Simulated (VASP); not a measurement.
# Pd (Fm-3m) in VASP: further runs

The runs below take Pd through single point, with r2SCAN+rVV10.

Everything below comes from runs of VASP 6.6.1. Logs are shortened: lines on timing, memory, paths and dates and some standing lists are left out, and cuts for length are marked.

## Step 1: The cell of the first run

The structure is cubic, space group Fm-3m (No. 225). The conventional cell has a = 3.892 Å, b = 3.892 Å, c = 3.892 Å, α = 90.00°, β = 90.00°, γ = 90.00°. Pd (site symmetry m-3m) has 12 Pd at 2.75 Å within 3.6 Å.

## Step 2: Single point, r2SCAN+rVV10

File POSCAR:

```
Pd
1.0
    0.0000000000      1.9459695897      1.9459695897
    1.9459695897      0.0000000000      1.9459695897
    1.9459695897      1.9459695897      0.0000000000
Pd
1
Direct
    0.0000000000      0.0000000000      0.0000000000
```

File INCAR.step1:

```
SYSTEM = Pd
ALGO = Normal
EDIFF = 1E-5
ENCUT = 550
GGA = PE
GGA_COMPAT = .False.
ISMEAR = 0
LASPH = .True.
LCHARG = .False.
LREAL = .False.
LWAVE = .True.
NBANDS = 11
NELM = 120
PREC = Accurate
SIGMA = 0.1
```

File INCAR.step2:

```
SYSTEM = Pd
ALGO = Normal
BPARAM = 11.95
CPARAM = 0.0093
EDIFF = 1E-6
ENCUT = 550
GGA_COMPAT = .False.
ISIF = 2
ISMEAR = 0
ISTART = 1
IVDW_NL = 2
LASPH = .True.
LCHARG = .False.
LMIXTAU = .True.
LREAL = .False.
LUSE_VDW = .True.
LWAVE = .False.
METAGGA = R2SCAN
NBANDS = 11
NELM = 120
PREC = Accurate
SIGMA = 0.1
```

File KPOINTS:

```
k-points
0
Gamma
  18 18 18
  0 0 0
```

Potentials or basis: VASP PAW PBE potentials, release 64 (Pd).

Run with:

```console
> cat potpaw_PBE.64/Pd/POTCAR > POTCAR
> cp INCAR.step1 INCAR
> mpirun -np 1 vasp_std > vasp.out
> cp INCAR.step2 INCAR
> mpirun -np 1 vasp_std > vasp.out
```

OUTCAR:

```text
SYSTEM = Pd
   BPARAM = 11.95
   EDIFF = 1E-6
   ENCUT = 550
   ISIF = 2
   ISMEAR = 0
   ISTART = 1
   IVDW_NL = 2
   LASPH = .True.
   LREAL = .False.
   METAGGA = R2SCAN
   NELM = 120
   PREC = Accurate

 ion  position               nearest neighbor table
   1  0.000  0.000  0.000-

  LATTYP: Found a face centered cubic cell.
 ALAT       =     3.8919391794

  Lattice vectors:

 A1 = (   0.0000000000,   1.9459695897,   1.9459695897)
 A2 = (   1.9459695897,   0.0000000000,   1.9459695897)
 A3 = (   1.9459695897,   1.9459695897,   0.0000000000)

Analysis of symmetry for initial positions (statically):
=====================================================================
 Subroutine PRICEL returns:
 Original cell was already a primitive cell.

 Routine SETGRP: Setting up the symmetry group for a
 face centered cubic supercell.

 Subroutine GETGRP returns: Found 48 space group operations
 (whereof 48 operations were pure point group operations)
 out of a pool of 48 trial point group operations.

The static configuration has the point symmetry O_h .

Analysis of symmetry for dynamics (positions and initial velocities):
=====================================================================
 Subroutine PRICEL returns:
 Original cell was already a primitive cell.

 Routine SETGRP: Setting up the symmetry group for a
 face centered cubic supercell.

 Subroutine GETGRP returns: Found 48 space group operations
 (whereof 48 operations were pure point group operations)
 out of a pool of 48 trial point group operations.

The dynamic configuration has the point symmetry O_h .

 Subroutine INISYM returns: Found 48 space group operations
 (whereof 48 operations are pure point group operations),
 and found     1 'primitive' translations

----------------------------------------------------------------------------------------

                                     Primitive cell

  volume of cell :      14.7380

  direct lattice vectors                    reciprocal lattice vectors
     0.000000000  1.945969590  1.945969590    -0.256941323  0.256941323  0.256941323
     1.945969590  0.000000000  1.945969590     0.256941323 -0.256941323  0.256941323
     1.945969590  1.945969590  0.000000000     0.256941323  0.256941323 -0.256941323

  length of vectors
     2.752016586  2.752016586  2.752016586     0.445035425  0.445035425  0.445035425

  position of ions in fractional coordinates (direct lattice)
     0.000000000  0.000000000  0.000000000

[... 82 lines left out ...]
   ISYM   =      2    0-nonsym 1-usesym 2-fastsym
   POTIM  = 0.5000    time-step for ionic-motion
   TEBEG  =    0.0;   TEEND  =   0.0 temperature during run
   PSTRESS=    0.0 pullay stress
   NELECT =      10.0000    total number of electrons
   NUPDOWN=      -1.0000    fix difference up-down
   EMIN   =  10.00;   EMAX   =-10.00  energy-range for DOS
   EFERMI =   0.00;   METHOD = LEGACY
   ISMEAR =     0;   SIGMA  =   0.10  broadening in eV -4-tet -1-fermi 0-gaus
   EFERMI_NEDOS =   21; number of points for ismear=-14 and -15
   IALGO  =     38    algorithm
   IMIX   =      4    mixing-type and parameters
     AMIX     =   0.40;   BMIX     =  1.00
     AMIX_MAG =   1.60;   BMIX_MAG =  1.00
  volume/ion in A,a.u.               =      14.74        99.46
  Fermi-wavevector in a.u.,A,eV,Ry     =   1.438563  2.718489 28.156747  2.069463
  Thomas-Fermi vector in A             =   2.557516
   LORBIT       =      0    0 simple, 1 ext, 2 COOP (PROOUT), +10 PAW based schemes
   METAGGA = R2SCAN    functional components
   LHFCALC =     F    Hartree Fock is set to
   AEXX    =    0.0000 exact exchange contribution
   IVDW_NL    =     2    kernel type
   BPARAM     =11.9500
   IVDW    =     0    specifies the selected vdW correction
   LEPSILON=     F    determine dielectric tensor
   LRPA    =     F    only Hartree local field effects (RPA)
 non-spin polarized calculation
 Gauss-broadening in eV      SIGMA  =   0.10
  energy-cutoff  :      550.00
  volume of cell :       14.74
 maximum number of plane-waves:       444
 NGX is ok and might be reduce to    24

 number of electron       9.9999999 magnetization

 Free energy of the ion-electron system (eV)
  ---------------------------------------------------
  ext. energy  EPLUGINS =         0.00000000
  ---------------------------------------------------
  free energy    TOTEN  =       -22.68443338 eV

  energy without entropy =      -22.67359025  energy(sigma->0) =      -22.67901181

 E-fermi :   9.6112     XC(G=0): -14.1756

 val. band max:        9.5968600005   @ k =   0.5000   0.1111   0.0000
 cond. band min:       9.6194289441   @ k =  -0.4444   0.3889   0.1111
 fundamental gap:      0.0225689436
 Fermi energy:         9.6111982360

 k-point     1 :       0.0000    0.0000    0.0000
  band No.  band energies     occupation
      1       2.3812      2.00000
      2       6.6861      2.00000
      3       6.6861      2.00000
      4       6.6861      2.00000
      5       8.3023      2.00000
      6       8.3023      2.00000
      7      27.6117      0.00000
      8      32.0282      0.00000
      9      32.6057      0.00000
     10      32.6057      0.00000
     11      32.6057      0.00000
[... 309 lines left out ...]
 k-point    24 :      -0.2222    0.0556    0.0000
  band No.  band energies     occupation
      1       4.1204      2.00000
      2       6.4894      2.00000
      3       7.0142      2.00000
      4       7.0448      2.00000
      5       8.1963      2.00000
      6       8.7458      2.00000
      7      25.2554      0.00000
      8      28.7114      0.00000
      9      32.0316      0.00000
     10      32.8205      0.00000
     11      35.3555      0.00000

 [... further k-points ...]

------------------------ aborting loop because EDIFF is reached ----------------------------------------

  FORCE on cell =-STRESS in cart. coord.  units (eV):
  Direction    XX          YY          ZZ          XY          YZ          ZX
  --------------------------------------------------------------------------------------
  -------------------------------------------------------------------------------------
  Total        0.0683089      0.0683089      0.0683089      0.0000000      0.0000000      0.0000000
  in kB        7.4259113      7.4259113      7.4259113      0.0000000      0.0000000      0.0000000
  external PRESSURE =       7.4259113 kB  Pullay stress =       0.0000000 kB

 VOLUME and BASIS-vectors are now :
 -----------------------------------------------------------------------------
  energy-cutoff  :      550.00
  volume of cell :       14.74
      direct lattice vectors                 reciprocal lattice vectors
     0.000000000  1.945969590  1.945969590    -0.256941323  0.256941323  0.256941323
     1.945969590  0.000000000  1.945969590     0.256941323 -0.256941323  0.256941323
     1.945969590  1.945969590  0.000000000     0.256941323  0.256941323 -0.256941323

 POSITION                                       TOTAL-FORCE (eV/Angst)
 -----------------------------------------------------------------------------------
      0.00000      0.00000      0.00000         0.000000      0.000000     -0.000000
 -----------------------------------------------------------------------------------
    total drift:                               -0.000000      0.000000      0.000000

  FREE ENERGIE OF THE ION-ELECTRON SYSTEM (eV)
  ---------------------------------------------------
  free  energy   TOTEN  =       -22.6844333751 eV

  energy  without entropy=      -22.6735902540  energy(sigma->0) =      -22.67901181
```

OUTCAR.step1:

```text
SYSTEM = Pd
   EDIFF = 1E-5
   ENCUT = 550
   GGA = PE
   ISMEAR = 0
   LASPH = .True.
[... 556 lines left out ...]
 -----------------------------------------------------------------------------------
      0.00000      0.00000      0.00000         0.000000      0.000000      0.000000
 -----------------------------------------------------------------------------------
    total drift:                               -0.000000      0.000000      0.000000

  FREE ENERGIE OF THE ION-ELECTRON SYSTEM (eV)
  ---------------------------------------------------
  free  energy   TOTEN  =        -5.2143386783 eV

  energy  without entropy=       -5.2026892399  energy(sigma->0) =       -5.20851396
```

It took 100 s on 1 thread of Intel Xeon 8481C, shared host; peak memory 0.24 GiB.

What came out:

```yaml
Free_energy: -22.6844 eV
Pressure: 0.7 GPa
Band_gap_on_the_k_mesh: zero (bands 5 and 6 overlap by 1.68 eV)
```

Caveat: the PAW data sets were made with another functional, which shifts forces and pressure a little.

## Step 3: Single point, r2SCAN+rVV10

This run uses another cell than the first one, of 14.60 Å³/atom.

File POSCAR:

```
Pd
1.0
    0.0000000000      1.9400000000      1.9400000000
    1.9400000000      0.0000000000      1.9400000000
    1.9400000000      1.9400000000      0.0000000000
Pd
1
Direct
    0.0000000000      0.0000000000      0.0000000000
```

File INCAR.step1:

```
SYSTEM = Pd
ALGO     = Normal         ! electronic algorithm
EDIFF    = 1E-5           ! SCF threshold, eV
ENCUT    = 550            ! plane-wave cutoff, eV
GGA      = PE             ! functional
GGA_COMPAT= .False.      
ISMEAR   = 0              ! smearing method
LASPH    = .True.         ! aspherical terms in the spheres
LCHARG   = .False.        ! write CHGCAR
LREAL    = .False.        ! projectors in reciprocal space
LWAVE    = .True.         ! write WAVECAR
NBANDS   = 11             ! bands
NELM     = 120            ! most SCF steps
PREC     = Accurate       ! precision mode
SIGMA    = 0.1            ! smearing width, eV
```

File INCAR.step2:

```
SYSTEM = Pd
ALGO     = Normal         ! electronic algorithm
BPARAM   = 11.95        
CPARAM   = 0.0093       
EDIFF    = 1E-6           ! SCF threshold, eV
ENCUT    = 550            ! plane-wave cutoff, eV
GGA_COMPAT= .False.      
ISIF     = 2              ! what is computed and relaxed
ISMEAR   = 0              ! smearing method
ISTART   = 1            
IVDW_NL  = 2            
LASPH    = .True.         ! aspherical terms in the spheres
LCHARG   = .True.         ! write CHGCAR
LELF     = .True.         ! ELF
LMIXTAU  = .True.       
LREAL    = .False.        ! projectors in reciprocal space
LUSE_VDW = .True.       
LVHAR    = .True.       
LWAVE    = .False.        ! write WAVECAR
METAGGA  = R2SCAN         ! meta-GGA
NBANDS   = 11             ! bands
NELM     = 120            ! most SCF steps
PREC     = Accurate       ! precision mode
SIGMA    = 0.1            ! smearing width, eV
```

File KPOINTS:

```
k-points
0
Gamma
  8 8 8
  0 0 0
```

Potentials or basis: VASP PAW PBE potentials, release 64 (Pd).

Run with:

```console
> cat potpaw_PBE.64/Pd/POTCAR > POTCAR
> cp INCAR.step1 INCAR
> mpirun -np 1 vasp_std > vasp.out
> cp INCAR.step2 INCAR
> mpirun -np 1 vasp_std > vasp.out
```

OUTCAR:

```text
SYSTEM = Pd
   BPARAM = 11.95
   EDIFF = 1E-6
   ENCUT = 550
   ISIF = 2
   ISMEAR = 0
   ISTART = 1
   IVDW_NL = 2
   LASPH = .True.
   LREAL = .False.
   METAGGA = R2SCAN
   NELM = 120
   PREC = Accurate

 ion  position               nearest neighbor table
   1  0.000  0.000  0.000-

  LATTYP: Found a face centered cubic cell.
 ALAT       =     3.8800000000

  Lattice vectors:

 A1 = (   0.0000000000,   1.9400000000,   1.9400000000)
 A2 = (   1.9400000000,   0.0000000000,   1.9400000000)
 A3 = (   1.9400000000,   1.9400000000,   0.0000000000)

Analysis of symmetry for initial positions (statically):
=====================================================================
 Subroutine PRICEL returns:
 Original cell was already a primitive cell.

 Routine SETGRP: Setting up the symmetry group for a
 face centered cubic supercell.

 Subroutine GETGRP returns: Found 48 space group operations
 (whereof 48 operations were pure point group operations)
 out of a pool of 48 trial point group operations.

The static configuration has the point symmetry O_h .

Analysis of symmetry for dynamics (positions and initial velocities):
=====================================================================
 Subroutine PRICEL returns:
 Original cell was already a primitive cell.

 Routine SETGRP: Setting up the symmetry group for a
 face centered cubic supercell.

 Subroutine GETGRP returns: Found 48 space group operations
 (whereof 48 operations were pure point group operations)
 out of a pool of 48 trial point group operations.

The dynamic configuration has the point symmetry O_h .

 Subroutine INISYM returns: Found 48 space group operations
 (whereof 48 operations are pure point group operations),
 and found     1 'primitive' translations

----------------------------------------------------------------------------------------

                                     Primitive cell

[... 114 lines left out ...]
   LHFCALC =     F    Hartree Fock is set to
   AEXX    =    0.0000 exact exchange contribution
   IVDW_NL    =     2    kernel type
   BPARAM     =11.9500
   IVDW    =     0    specifies the selected vdW correction
   LEPSILON=     F    determine dielectric tensor
   LRPA    =     F    only Hartree local field effects (RPA)
 non-spin polarized calculation
 Gauss-broadening in eV      SIGMA  =   0.10
  energy-cutoff  :      550.00
  volume of cell :       14.60
 maximum number of plane-waves:       444
 NGX is ok and might be reduce to    24

 number of electron      10.0000000 magnetization

 Free energy of the ion-electron system (eV)
  ---------------------------------------------------
  ext. energy  EPLUGINS =         0.00000000
  ---------------------------------------------------
  free energy    TOTEN  =       -22.65921489 eV

  energy without entropy =      -22.64902956  energy(sigma->0) =      -22.65412223

 E-fermi :   9.8851     XC(G=0): -14.2256

 val. band max:        9.8761767647   @ k =   0.5000   0.2500   0.0000
 cond. band min:       9.9796976478   @ k =   0.5000   0.3750   0.0000
 fundamental gap:      0.1035208831
 Fermi energy:         9.8850525026

 k-point     1 :       0.0000    0.0000    0.0000
  band No.  band energies     occupation
      1       2.4758      2.00000
      2       6.8379      2.00000
      3       6.8379      2.00000
      4       6.8379      2.00000
      5       8.4870      2.00000
      6       8.4870      2.00000
      7      27.7805      0.00000
      8      32.2986      0.00000
      9      32.8174      0.00000
     10      32.8174      0.00000
     11      32.8174      0.00000
[... 309 lines left out ...]
 k-point    24 :      -0.3750    0.2500    0.1250
  band No.  band energies     occupation
      1       5.2496      2.00000
      2       5.9915      2.00000
      3       7.2767      2.00000
      4       7.7213      2.00000
      5       9.6452      1.99931
      6      14.9837      0.00000
      7      17.6446      0.00000
      8      26.2593      0.00000
      9      26.6246      0.00000
     10      32.0493      0.00000
     11      32.3364      0.00000

 [... further k-points ...]

------------------------ aborting loop because EDIFF is reached ----------------------------------------

  FORCE on cell =-STRESS in cart. coord.  units (eV):
  Direction    XX          YY          ZZ          XY          YZ          ZX
  --------------------------------------------------------------------------------------
  -------------------------------------------------------------------------------------
  Total        0.3257455      0.3257455      0.3257455      0.0000000      0.0000000      0.0000000
  in kB       35.7399355     35.7399355     35.7399355      0.0000000      0.0000000      0.0000000
  external PRESSURE =      35.7399355 kB  Pullay stress =       0.0000000 kB

 VOLUME and BASIS-vectors are now :
 -----------------------------------------------------------------------------
  energy-cutoff  :      550.00
  volume of cell :       14.60
      direct lattice vectors                 reciprocal lattice vectors
     0.000000000  1.940000000  1.940000000    -0.257731959  0.257731959  0.257731959
     1.940000000  0.000000000  1.940000000     0.257731959 -0.257731959  0.257731959
     1.940000000  1.940000000  0.000000000     0.257731959  0.257731959 -0.257731959

 POSITION                                       TOTAL-FORCE (eV/Angst)
 -----------------------------------------------------------------------------------
      0.00000      0.00000      0.00000         0.000000      0.000000      0.000000
 -----------------------------------------------------------------------------------
    total drift:                               -0.000000      0.000000     -0.000000

  FREE ENERGIE OF THE ION-ELECTRON SYSTEM (eV)
  ---------------------------------------------------
  free  energy   TOTEN  =       -22.6592148924 eV

  energy  without entropy=      -22.6490295637  energy(sigma->0) =      -22.65412223
```

It took 54 s on 1 thread of Intel Xeon 8481C, shared host; peak memory 0.21 GiB.

Results:

* Free energy: -22.6592 eV
* Pressure: 3.6 GPa
* Band gap on the k mesh: zero (bands 5 and 6 overlap by 1.71 eV)

Caveat: the cell stands under pressure; the PAW data sets were made with another functional, which shifts forces and pressure a little.

The gap in the log of VASP goes by the Fermi energy; the results here count the filled bands.